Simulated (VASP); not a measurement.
# AlCo (P4/mmm) in VASP: further runs, part 2 of 2

VASP 6.6.1. Earlier steps stand in the parts before.

## 3. Single point, PBE (strain -0.0150 x Voigt [1, 1, 0, 0, 0, 0])

Input file INCAR:

```
SYSTEM = AlCo
PREC = Accurate
ENCUT = 520
EDIFF = 1E-6
ISMEAR = 0
SIGMA = 0.15
LREAL = .False.
LASPH = .True.
NELM = 60
ALGO = Fast
ISIF = 2
LWAVE = .False.
LCHARG = .False.
GGA = PE
NBANDS = 13
```

Input file KPOINTS:

```
regular mesh
0
Gamma
  22 22 22
  0 0 0
```

Input file POSCAR:

```
AlCo
1.0
    2.8091238733      0.0000000000      0.0000000000
    0.0000000000      2.8091238733      0.0000000000
    0.0000000000      0.0000000000      2.8519024094
Al Co
1 1
Direct
    0.0000000000      0.0000000000      0.0000000000
    0.5000000000      0.5000000000      0.5000000000
```

Potentials or basis: VASP PAW PBE potentials, release 64 (Al, Co).

The run is started by

```bash
> cat potpaw_PBE.64/Al/POTCAR potpaw_PBE.64/Co/POTCAR > POTCAR
> mpirun -np 1 vasp_std > vasp.out
```

OUTCAR:

```text
SYSTEM = AlCo
   PREC = Accurate
   ENCUT = 520
   EDIFF = 1E-6
   ISMEAR = 0
   LREAL = .False.
   LASPH = .True.
   NELM = 60
   ISIF = 2
   GGA = PE

 ion  position               nearest neighbor table
   1  0.000  0.000  0.000-   2 2.45   2 2.45   2 2.45   2 2.45   2 2.45   2 2.45   2 2.45   2 2.45

   2  0.500  0.500  0.500-   1 2.45   1 2.45   1 2.45   1 2.45   1 2.45   1 2.45   1 2.45   1 2.45

  LATTYP: Found a simple tetragonal cell.
 ALAT       =     2.8091238733
 C/A-ratio  =     1.0152284264

  Lattice vectors:

 A1 = (   2.8091238733,   0.0000000000,   0.0000000000)
 A2 = (   0.0000000000,   2.8091238733,   0.0000000000)
 A3 = (   0.0000000000,   0.0000000000,   2.8519024094)

Analysis of symmetry for initial positions (statically):
=====================================================================
 Subroutine PRICEL returns:
 Original cell was already a primitive cell.

 Routine SETGRP: Setting up the symmetry group for a
 simple tetragonal supercell.

 Subroutine GETGRP returns: Found 16 space group operations
 (whereof 16 operations were pure point group operations)
 out of a pool of 16 trial point group operations.

The static configuration has the point symmetry D_4h.

[... 178 lines left out ...]
      8      17.2561      0.00000
      9      17.2561      0.00000
     10      19.7475      0.00000
     11      19.8610      0.00000
     12      26.6776      0.00000
     13      32.8630      0.00000
[... 354 lines left out ...]
  band No.  band energies     occupation
      1       0.0123      2.00000
      2       7.8953      2.00000
      3       7.9168      2.00000
      4       9.9400      2.00000
      5       9.9576      2.00000
      6      10.0055      2.00000
      7      15.7647      0.00000
      8      16.3436      0.00000
      9      17.1512      0.00000
     10      20.3301      0.00000
     11      21.8656      0.00000
     12      27.6836      0.00000
     13      29.9672      0.00000

 [... further k-points ...]

------------------------ aborting loop because EDIFF is reached ----------------------------------------

  FORCE on cell =-STRESS in cart. coord.  units (eV):
  Direction    XX          YY          ZZ          XY          YZ          ZX
  --------------------------------------------------------------------------------------
  -------------------------------------------------------------------------------------
  Total        0.8871302      0.8871302      0.5435066      0.0000000      0.0000000      0.0000000
  in kB       63.1570037     63.1570037     38.6935874      0.0000000      0.0000000      0.0000000
  external PRESSURE =      55.0025316 kB  Pullay stress =       0.0000000 kB

 VOLUME and BASIS-vectors are now :
 -----------------------------------------------------------------------------
  energy-cutoff  :      520.00
  volume of cell :       22.50
      direct lattice vectors                 reciprocal lattice vectors
     2.809123873  0.000000000  0.000000000     0.355982878  0.000000000  0.000000000
     0.000000000  2.809123873  0.000000000     0.000000000  0.355982878  0.000000000
     0.000000000  0.000000000  2.851902409     0.000000000  0.000000000  0.350643134

 POSITION                                       TOTAL-FORCE (eV/Angst)
 -----------------------------------------------------------------------------------
      0.00000      0.00000      0.00000         0.000000      0.000000      0.000000
      1.40456      1.40456      1.42595         0.000000      0.000000      0.000000
 -----------------------------------------------------------------------------------
    total drift:                                0.000000      0.000000     -0.000000

  FREE ENERGIE OF THE ION-ELECTRON SYSTEM (eV)
  ---------------------------------------------------
  free  energy   TOTEN  =       -11.9793322022 eV

  energy  without entropy=      -11.9702446021  energy(sigma->0) =      -11.97478840
```

Run time: 3.4 min. Hardware: 1 thread of AMD EPYC 7R13 (Zen 3), shared host; peak memory 0.36 GiB.

What came out:

| Quantity | Value |
| --- | --- |
| Free energy | -11.9793 eV |
| Pressure | 5.5 GPa |
| Band gap on the k mesh | zero (bands 6 and 7 overlap by 2.62 eV) |

Levels at points of the mesh, in eV from the Fermi level:
```csv
k point,band 4,band 5,band 6,band 7,band 8,band 9
"(0.00, 0.00, 0.00)",-0.88,-0.88,-0.82,5.75,6.31,6.31
"(0.50, 0.00, 0.00)",-1.84,-1.73,-0.76,0.25,8.44,10.46
"(0.50, 0.50, 0.00)",-2.65,-1.61,-1.61,-0.20,2.62,3.73
"(0.00, 0.00, 0.50)",-1.73,-1.73,-0.72,0.11,8.45,10.93
"(0.50, 0.00, 0.50)",-2.71,-1.53,-1.52,-0.25,2.48,3.58
"(0.50, 0.50, 0.50)",-0.22,-0.16,2.36,2.42,2.42,4.39
```

Caveat: the cell differs from its parent crystal (strain -0.0150 x Voigt [1, 1, 0, 0, 0, 0]); the cell stands under pressure; the run has no spin polarisation.

## 4. Single point, PBE (strain +0.0150 x Voigt [1, 1, 0, 0, 0, 0])

Input file INCAR:

```
SYSTEM = AlCo
  PREC = Accurate
  ENCUT = 520
  EDIFF = 1E-7
  ISMEAR = 0
  SIGMA = 0.15
  LREAL = .False.
  LASPH = .True.
  NELM = 80
  ALGO = Fast
  ISIF = 2
  LWAVE = .False.
  LCHARG = .True.
  GGA = PE
  LELF = .True.
  LVHAR = .True.
  NBANDS = 13
```

KPOINTS is that of step 3.

Input file POSCAR:

```
AlCo
1.0
    2.8946809455      0.0000000000      0.0000000000
    0.0000000000      2.8946809455      0.0000000000
    0.0000000000      0.0000000000      2.8519024094
Al Co
1 1
Direct
    0.0000000000      0.0000000000      0.0000000000
    0.5000000000      0.5000000000      0.5000000000
```

The run is started by

```bash
> cat potpaw_PBE.64/Al/POTCAR potpaw_PBE.64/Co/POTCAR > POTCAR
> mpirun -np 1 vasp_std > vasp.out
```

Wall time 4.1 min (1 thread of AMD EPYC 7R13 (Zen 3), shared host); peak memory 0.37 GiB.

It converged, with:

| Quantity | Value |
| --- | --- |
| Free energy | -11.9801 eV |
| Pressure | -5.0 GPa |
| Band gap on the k mesh | zero (bands 6 and 7 overlap by 2.63 eV) |

Stress tensor (GPa, compression positive):
```
-5.77  0.00  0.00
 0.00 -5.77  0.00
 0.00  0.00 -3.46
```

Levels at points of the mesh, in eV from the Fermi level:
```csv
k point,band 4,band 5,band 6,band 7,band 8,band 9
"(0.00, 0.00, 0.00)",-0.82,-0.77,-0.77,5.65,5.65,6.19
"(0.50, 0.00, 0.00)",-1.66,-1.56,-0.67,0.14,8.37,10.27
"(0.50, 0.50, 0.00)",-2.66,-1.37,-1.37,-0.24,2.26,3.20
"(0.00, 0.00, 0.50)",-1.65,-1.65,-0.71,0.27,8.38,10.32
"(0.50, 0.00, 0.50)",-2.51,-1.45,-1.44,-0.20,2.40,3.33
"(0.50, 0.50, 0.50)",-0.20,-0.15,2.39,2.39,2.44,3.84
```

Caveat: the cell differs from its parent crystal (strain +0.0150 x Voigt [1, 1, 0, 0, 0, 0]); the cell stands under tension; the run has no spin polarisation.

## 5. The runs side by side

| cell | further INCAR settings | gap on the mesh (eV) | pressure (GPa) |
| --- | --- | --- | --- |
| a = 2.766, b = 2.766, c = 2.852 Å, 2 atoms | ALGO = Fast; EDIFF = 1e-07; NBANDS = 13 | none | 12.2 |
| a = 2.809, b = 2.809, c = 2.852 Å, 2 atoms | ALGO = Fast; EDIFF = 1e-06; NBANDS = 13 | none | 5.5 |
| a = 2.895, b = 2.895, c = 2.852 Å, 2 atoms | ALGO = Fast; EDIFF = 1e-07; NBANDS = 13 | none | -5.0 |

Alike in all rows: task single point; level PBE; potentials or basis VASP PAW PBE potentials, release 64 (Al, Co); no spin polarisation; k mesh 22 × 22 × 22; cutoff (eV) 520; smearing gaussian 0.15 eV.

Caveats: the run has no spin polarisation; the cell stands under pressure (at least some runs); the cell stands under tension (at least some runs).

Absolute energies hang on the potentials; compare differences alone.
